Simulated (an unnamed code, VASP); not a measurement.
## Si7H2C7 in VASP and in the unnamed code

```
Si C H
1.0
     6.15000    0.00000    0.00000
     0.00000    8.69741    0.00000
     0.00000    0.00000   26.87460
Si C H
21 21 6
Cartesian
  1.5375 6.5231 8.0000
  1.5375 2.1744 8.0000
  4.6125 6.5231 8.0000
  4.6125 2.1744 8.0000
  3.0750 4.3487 9.5375
  3.0750 0.0000 9.5375
  0.0000 4.3487 9.5375
  0.0000 0.0000 9.5375
  4.6085 2.1469 11.0763
  4.6068 6.4794 11.0355
  1.5334 2.1582 11.0859
  1.5481 6.4798 11.0466
  0.0059 0.0069 12.6486
  0.0057 4.2960 12.6302
  3.0739 0.0094 12.6606
  3.0608 4.3144 12.6794
  1.5522 6.3638 13.9128
  1.5569 2.0387 14.1859
  4.5349 6.3849 13.8564
  4.6445 1.9018 14.0054
  5.8322 4.6273 15.9092
  3.0750 1.0872 8.0000
  3.0750 5.4359 8.0000
  0.0000 1.0872 8.0000
  0.0000 5.4359 8.0000
  4.6125 7.6102 9.5375
  4.6125 3.2615 9.5375
  1.5375 7.6102 9.5375
  1.5375 3.2615 9.5375
  0.0010 5.4131 11.1103
  -0.0019 1.0761 11.0798
  3.0799 5.3964 11.0991
  3.0664 1.0736 11.0864
  1.5344 3.2452 12.6519
  1.5279 7.6118 12.5870
  4.6123 3.2551 12.6765
  4.6174 7.6287 12.5544
  3.0953 1.0454 14.1601
  3.0540 5.4651 14.1847
  0.0339 1.0283 14.1492
  -0.0476 5.4955 14.2444
  4.6641 5.5285 17.0700
  3.6172 5.4111 16.7728
  4.9040 6.6025 17.1053
  4.8059 5.1240 18.0823
  7.1262 4.4810 16.6289
  7.6999 2.9436 15.3734
  5.2152 3.2535 15.5959
```

Alike in both runs: task single point; functional PBE; dispersion D3(BJ); k mesh 3 × 2 × 1; occupations gaussian, width 0.05 eV; no spin polarisation.

|  | VASP | unnamed code |
| --- | --- | --- |
| version | VASP 6.6.1 | unnamed code |
| potentials or method | VASP PAW PBE potentials, release 64 (Si, C, H) | scalar-relativistic, plane waves, PAW |
| plane-wave cutoff (eV) | 520 | 420 |
| valence electrons in the cell | 174 | 174 |

VASP gave:

| Property | Result |
| --- | --- |
| gap on the k mesh at the Fermi level (eV) | none |
| rms of the force components (eV/Å) | 0.659 |

Which values does the unnamed code return?

gap on the k mesh at the Fermi level (eV): none; rms of the force components (eV/Å): 0.661.

A gap of «none» marks a metal or a gap that the smearing closes.

The k mesh is coarse, so the values compare programs but aren't converged.

How long it took:

|  | VASP | unnamed code |
| --- | --- | --- |
| wall time | not given | 34 s |
| run on | 1 core | 4 threads |
| processor | Intel Xeon Platinum 8259CL (Skylake/Cascade Lake) | Intel Xeon Platinum 8259CL (Skylake/Cascade Lake) |
| launch command | `mpirun -np 1 vasp_std > vasp.out` | `dft run input.yaml --threads 4 --pin off --max-ram 10240MiB --backend cpu --events-out ev --progress --plain --runs-dir out` |

Each run was timed once on a host shared with other jobs, which can slow it. A run may also have computed things that aren't shown. The unnamed code was a development build. These times show the scale of the cost.
